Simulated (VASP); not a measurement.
# TiAl (Cm) in VASP: a series of runs

The runs below take TiAl through single point, with PBEsol.

Program: VASP 6.6.1. These are calculated values, not measurements. Logs are shortened: lines on timing, memory, paths and dates and some standing lists are left out, and cuts for length are marked.

### 1 The cell of the first run

Symmetry: Cm, No. 8, monoclinic system. The conventional cell has a = 4.463 Å, b = 4.463 Å, c = 9.584 Å, α = 90.00°, β = 98.93°, γ = 90.00°. Ti (site symmetry m) has 8 Al at 2.73 Å and 6 Ti at 3.16 to 3.49 Å within 3.6 Å. Within 2.3 Å of Ti (site symmetry m) lie 1 Al at 1.74 Å. Ti (site symmetry m) has 8 Al at 2.73 Å and 6 Ti at 3.16 Å within 3.6 Å. Al (site symmetry m) has 1 Ti at 1.74 Å within 2.3 Å. Al (site symmetry m) has 8 Ti at 2.73 Å and 6 Al at 3.16 to 3.49 Å within 3.6 Å. Within 3.6 Å of Al (site symmetry m) lie 8 Ti at 2.73 Å and 6 Al at 3.16 Å.

### 2 Single point, PBEsol (the part above a cut slid along it)

The input, INCAR:

```
SYSTEM = TiAl
PREC = Accurate ; ENCUT = 520
EDIFF = 1E-7 ; ISMEAR = 0
SIGMA = 0.15 ; LREAL = .FALSE.
LASPH = .TRUE. ; NELM = 80
ALGO = Fast ; ISIF = 2
LWAVE = .FALSE. ; LCHARG = .FALSE.
GGA = PS ; NBANDS = 32
```

The input, KPOINTS:

```
regular mesh
0
G
  14 14 5
  0 0 0
```

The input, POSCAR:

```
TiAl
1.0
    0.0000000000     -3.1560751060      0.0000000000
    0.0000000000      0.0000000000     -3.1560751060
    9.4682253181     -1.0520250353     -1.0520250353
Ti Al
3 3
Direct
   -0.2500000000     -0.2500000000      0.7500000000
   -0.0277777778     -0.0277777778      0.0833333333
   -0.1388888889     -0.1388888889      0.4166666667
    0.1944444444      0.1944444444      0.9166666667
    0.4166666667      0.4166666667      0.2500000000
    0.3055555556      0.3055555556      0.5833333333
```

Potentials or basis: VASP PAW PBE potentials, release 64 (Ti_sv, Al).

Run with:

```console
cat potpaw_PBE.64/Ti_sv/POTCAR potpaw_PBE.64/Al/POTCAR > POTCAR
mpirun -np 1 vasp_std > vasp.out
```

OUTCAR:

```text
SYSTEM = TiAl
   PREC = Accurate
   ENCUT = 520
   EDIFF = 1E-7
   ISMEAR = 0
   LREAL = .FALSE.
   LASPH = .TRUE.
   NELM = 80
   ISIF = 2
   GGA = PS

 ion  position               nearest neighbor table
   1  0.750  0.750  0.750-   4 2.73   6 2.73   6 2.73   6 2.73   4 2.73   4 2.73   6 2.73   4 2.73

   2  0.972  0.972  0.083-   4 1.74   5 2.73   5 2.73   5 2.73   5 2.73   4 3.11   4 3.11
   3  0.861  0.861  0.417-   6 2.73   6 2.73   6 2.73   6 2.73   5 2.73   5 2.73   5 2.73   5 2.73

   4  0.194  0.194  0.917-   2 1.74   1 2.73   1 2.73   1 2.73   1 2.73   2 3.11   2 3.11   6 3.16

   5  0.417  0.417  0.250-   2 2.73   3 2.73   2 2.73   2 2.73   3 2.73   3 2.73   3 2.73   2 2.73
                             6 3.16
   6  0.306  0.306  0.583-   3 2.73   3 2.73   3 2.73   3 2.73   1 2.73   1 2.73   1 2.73   1 2.73
                             5 3.16   4 3.16

  LATTYP: Found a base centered monoclinic cell.
 ALAT       =     4.4633642188
 B/A-ratio  =     1.0000000000
 C/A-ratio  =     2.1473497878
 COS(beta)  =    -0.1552301051

  Lattice vectors:

 A1 = (   0.0000000000,   3.1560751060,   0.0000000000)
 A2 = (   0.0000000000,   0.0000000000,   3.1560751060)
 A3 = (   9.4682253181,  -1.0520250353,  -1.0520250353)

Analysis of symmetry for initial positions (statically):
=====================================================================
 Subroutine PRICEL returns:
 Original cell was already a primitive cell.

 Routine SETGRP: Setting up the symmetry group for a
 base centered monoclinic supercell.

 Subroutine GETGRP returns: Found  2 space group operations
 (whereof  2 operations were pure point group operations)
 out of a pool of  4 trial point group operations.

The static configuration has the point symmetry C_1h.

Analysis of symmetry for dynamics (positions and initial velocities):
=====================================================================
 Subroutine PRICEL returns:
 Original cell was already a primitive cell.

 Routine SETGRP: Setting up the symmetry group for a
 base centered monoclinic supercell.

 Subroutine GETGRP returns: Found  2 space group operations
 (whereof  2 operations were pure point group operations)
 out of a pool of  4 trial point group operations.

The dynamic configuration has the point symmetry C_1h.

 Subroutine INISYM returns: Found  2 space group operations
 (whereof  2 operations are pure point group operations),
 and found     1 'primitive' translations

[... 107 lines left out ...]
   NFREE  =      0    steps in history (QN), initial steepest desc. (CG)
   ISIF   =      2    stress and relaxation
   ISYM   =      2    0-nonsym 1-usesym 2-fastsym
   POTIM  = 0.5000    time-step for ionic-motion
   TEBEG  =    0.0;   TEEND  =   0.0 temperature during run
   PSTRESS=    0.0 pullay stress
   NELECT =      45.0000    total number of electrons
   NUPDOWN=      -1.0000    fix difference up-down
   EMIN   =  10.00;   EMAX   =-10.00  energy-range for DOS
   EFERMI =   0.00;   METHOD = LEGACY
   ISMEAR =     0;   SIGMA  =   0.15  broadening in eV -4-tet -1-fermi 0-gaus
   EFERMI_NEDOS =   21; number of points for ismear=-14 and -15
   IALGO  =     68    algorithm
   IMIX   =      4    mixing-type and parameters
     AMIX     =   0.40;   BMIX     =  1.00
     AMIX_MAG =   1.60;   BMIX_MAG =  1.00
  volume/ion in A,a.u.               =      15.72       106.07
  Fermi-wavevector in a.u.,A,eV,Ry     =   1.279257  2.417446 22.265926  1.636499
  Thomas-Fermi vector in A             =   2.411753
   LORBIT       =      0    0 simple, 1 ext, 2 COOP (PROOUT), +10 PAW based schemes
   GGA     = PS    functional components
   LHFCALC =     F    Hartree Fock is set to
   AEXX    =    0.0000 exact exchange contribution
   IVDW    =     0    specifies the selected vdW correction
   LEPSILON=     F    determine dielectric tensor
   LRPA    =     F    only Hartree local field effects (RPA)
 non-spin polarized calculation
 RMM-DIIS sequential band-by-band and
 Gauss-broadening in eV      SIGMA  =   0.15
  energy-cutoff  :      520.00
  volume of cell :       94.31
 maximum number of plane-waves:      2574
   NGX = 11   NGY = 11   NGZ = 35

 number of electron      44.9999992 magnetization

 Free energy of the ion-electron system (eV)
  ---------------------------------------------------
  ext. energy  EPLUGINS =         0.00000000
  ---------------------------------------------------
  free energy    TOTEN  =       -32.93108087 eV

  energy without entropy =      -32.86900864  energy(sigma->0) =      -32.90004475

 E-fermi :   8.6639     XC(G=0): -11.2319

 val. band max:        8.6602013940   @ k =  -0.1429  -0.2143   0.2000
 cond. band min:       8.6650702946   @ k =   0.4286   0.2143   0.0000
 fundamental gap:      0.0048689006
 Fermi energy:         8.6638882233

 k-point     1 :       0.0000    0.0000    0.0000
  band No.  band energies     occupation
      1     -48.0192      2.00000
      2     -47.9049      2.00000
      3     -47.5875      2.00000
      4     -24.4919      2.00000
      5     -24.4727      2.00000
      6     -24.3085      2.00000
[... 829 lines left out ...]
     31      11.5367      0.00000
     32      12.0379      0.00000

 [... further k-points ...]

------------------------ aborting loop because EDIFF is reached ----------------------------------------

  FORCE on cell =-STRESS in cart. coord.  units (eV):
  Direction    XX          YY          ZZ          XY          YZ          ZX
  --------------------------------------------------------------------------------------
  -------------------------------------------------------------------------------------
  Total       22.0572227      0.5643158      0.5643158     10.0595922      4.2388160     10.0595915
  in kB      374.7124883      9.5867089      9.5867089    170.8943533     72.0098503    170.8943415
  external PRESSURE =     131.2953021 kB  Pullay stress =       0.0000000 kB

 VOLUME and BASIS-vectors are now :
 -----------------------------------------------------------------------------
  energy-cutoff  :      520.00
  volume of cell :       94.31
      direct lattice vectors                 reciprocal lattice vectors
     0.000000000 -3.156075106  0.000000000    -0.035205471 -0.316849240  0.000000000
     0.000000000  0.000000000 -3.156075106    -0.035205471  0.000000000 -0.316849240
     9.468225318 -1.052025035 -1.052025035     0.105616413  0.000000000  0.000000000

 POSITION                                       TOTAL-FORCE (eV/Angst)
 -----------------------------------------------------------------------------------
      7.10117     -3.15608     -3.15608         0.822663     -0.241053     -0.241053
      0.78902     -3.15608     -3.15608        13.987586      6.014208      6.014208
      3.94509     -3.15608     -3.15608        -0.082659      0.066576      0.066576
      8.67921     -1.57804     -1.57804       -14.642219     -5.764980     -5.764980
      2.36706     -1.57804     -1.57804        -0.061226     -0.070228     -0.070228
      5.52313     -1.57804     -1.57804        -0.024145     -0.004522     -0.004522
 -----------------------------------------------------------------------------------
    total drift:                               -0.000157      0.000048      0.000048

  FREE ENERGIE OF THE ION-ELECTRON SYSTEM (eV)
  ---------------------------------------------------
  free  energy   TOTEN  =       -32.9310808672 eV

  energy  without entropy=      -32.8690086426  energy(sigma->0) =      -32.90004475
```

OSZICAR:

```text
N       E                     dE             d eps       ncg     rms          rms(c)
DAV:   1     0.504204246531E+03    0.50420E+03   -0.20964E+04 17088   0.153E+03
DAV:   2     0.209417972092E+02   -0.48326E+03   -0.47016E+03 17152   0.476E+02
[... 44 lines left out ...]
RMM:  47    -0.329310806007E+02   -0.18795E-06   -0.23162E-06 18747   0.397E-03    0.123E-02
RMM:  48    -0.329310807113E+02   -0.11053E-06   -0.16489E-06 18530   0.372E-03    0.122E-02
RMM:  49    -0.329310808359E+02   -0.12460E-06   -0.16960E-06 18177   0.352E-03    0.122E-02
RMM:  50    -0.329310808234E+02    0.12437E-07   -0.11195E-06 20901   0.360E-03    0.117E-02
RMM:  51    -0.329310808775E+02   -0.54048E-07   -0.14387E-06 22067   0.385E-03    0.108E-02
RMM:  52    -0.329310808672E+02    0.10312E-07   -0.73874E-07 19892   0.340E-03
   1 F= -.32931081E+02 E0= -.32900045E+02  d E =-.620722E-01
```

Wall time 74 min (1 thread of AMD EPYC 7R43 (Zen 3), shared host); peak memory 0.63 GiB.

Results:

| Item | Value |
| --- | --- |
| Free energy | -32.9311 eV |
| Pressure | 13.1 GPa |
| Largest force | 16.759 eV/Å |
| Band gap on the k mesh | zero (an odd number of electrons rules out a gap without spin polarisation) |

Forces in eV/Å, atoms in the order of the input:
```
Ti    0.823  -0.241  -0.241
Ti   13.988   6.014   6.014
Ti   -0.083   0.067   0.067
Al  -14.642  -5.765  -5.765
Al   -0.061  -0.070  -0.070
Al   -0.024  -0.005  -0.005
```

Stress tensor (GPa, compression positive):
```
37.47 17.09 17.09
17.09  0.96  7.20
17.09  7.20  0.96
```

Levels at points of the mesh, in eV from the Fermi level:
```tsv
k point	band 19	band 20	band 21	band 22	band 23	band 24	band 25	band 26
(0.00, 0.00, 0.00)	-1.30	-1.08	-0.70	0.22	0.33	0.81	0.89	1.35
(0.50, 0.00, 0.00)	-1.45	-1.24	-0.65	-0.49	-0.28	0.29	0.51	0.63
(0.50, 0.50, 0.00)	-2.37	-1.91	-1.85	-0.90	-0.66	0.57	0.91	1.28
```

Caveat: the cell differs from its parent crystal (the part above a cut slid along it); atoms lie so close that the PAW spheres overlap strongly, which falsifies energies and pressures; the stress differs along the axes, from 1 to 37 GPa; the PAW data sets were made with another functional, which shifts forces and pressure a little.

### 3 Single point, PBEsol (the part above a cut slid along it)

The input, INCAR:

```
SYSTEM = TiAl
ALGO     = Fast           ! electronic algorithm
EDIFF    = 1E-6           ! SCF threshold, eV
ENCUT    = 520            ! plane-wave cutoff, eV
GGA      = PS             ! functional
ISIF     = 2              ! what is computed and relaxed
ISMEAR   = 0              ! smearing method
LASPH    = .TRUE.         ! aspherical terms in the spheres
LCHARG   = .FALSE.        ! write CHGCAR
LREAL    = .FALSE.        ! projectors in reciprocal space
LWAVE    = .FALSE.        ! write WAVECAR
NBANDS   = 32             ! bands
NELM     = 60             ! most SCF steps
PREC     = Accurate       ! precision mode
SIGMA    = 0.15           ! smearing width, eV
```

The input, KPOINTS:

```
k-points
0
G
  14 14 5
  0 0 0
```

The input, POSCAR:

```
TiAl
1.0
    0.0000000000     -3.1560751060      0.0000000000
    0.0000000000      0.0000000000     -3.1560751060
    9.4682253181     -0.5260125177     -0.5260125177
Ti Al
3 3
Direct
   -0.1250000000     -0.1250000000      0.7500000000
   -0.0138888889     -0.0138888889      0.0833333333
   -0.0694444444     -0.0694444444      0.4166666667
    0.3472222222      0.3472222222      0.9166666667
    0.4583333333      0.4583333333      0.2500000000
    0.4027777778      0.4027777778      0.5833333333
```

Potentials or basis: VASP PAW PBE potentials, release 64 (Ti_sv, Al).

Run with:

```console
cat potpaw_PBE.64/Ti_sv/POTCAR potpaw_PBE.64/Al/POTCAR > POTCAR
mpirun -np 1 vasp_std > vasp.out
```

Run time: 47 min. Hardware: 1 thread of AMD EPYC 7R43 (Zen 3), shared host; peak memory 0.63 GiB.

It converged, with:

| Item | Value |
| --- | --- |
| Free energy | -37.7696 eV |
| Pressure | 4.0 GPa |
| Largest force | 4.578 eV/Å |
| Band gap on the k mesh | zero (an odd number of electrons rules out a gap without spin polarisation) |

Forces in eV/Å, atoms in the order of the input:
```
Ti   0.328 -0.061 -0.061
Ti   2.333  2.641  2.641
Ti   0.091  0.004  0.004
Al  -2.732 -2.597 -2.597
Al   0.001 -0.012 -0.012
Al  -0.022  0.024  0.024
```

Stress tensor (GPa, compression positive):
```
7.25 6.99 6.99
6.99 2.42 5.25
6.99 5.25 2.42
```

Levels at points of the mesh, in eV from the Fermi level:
| k point | band 20 | band 21 | band 22 | band 23 | band 24 | band 25 |
| --- | --- | --- | --- | --- | --- | --- |
| (0.00, 0.00, 0.00) | -0.93 | -0.79 | 0.38 | 0.45 | 0.54 | 0.78 |
| (0.50, 0.00, 0.00) | -1.41 | -0.54 | -0.49 | -0.36 | 0.08 | 0.33 |
| (0.50, 0.50, 0.00) | -1.96 | -1.91 | -1.29 | -0.04 | 0.75 | 0.90 |

Caveat: the cell differs from its parent crystal (the part above a cut slid along it); the cell stands under pressure; the PAW data sets were made with another functional, which shifts forces and pressure a little.

[end of part 1 of 2]
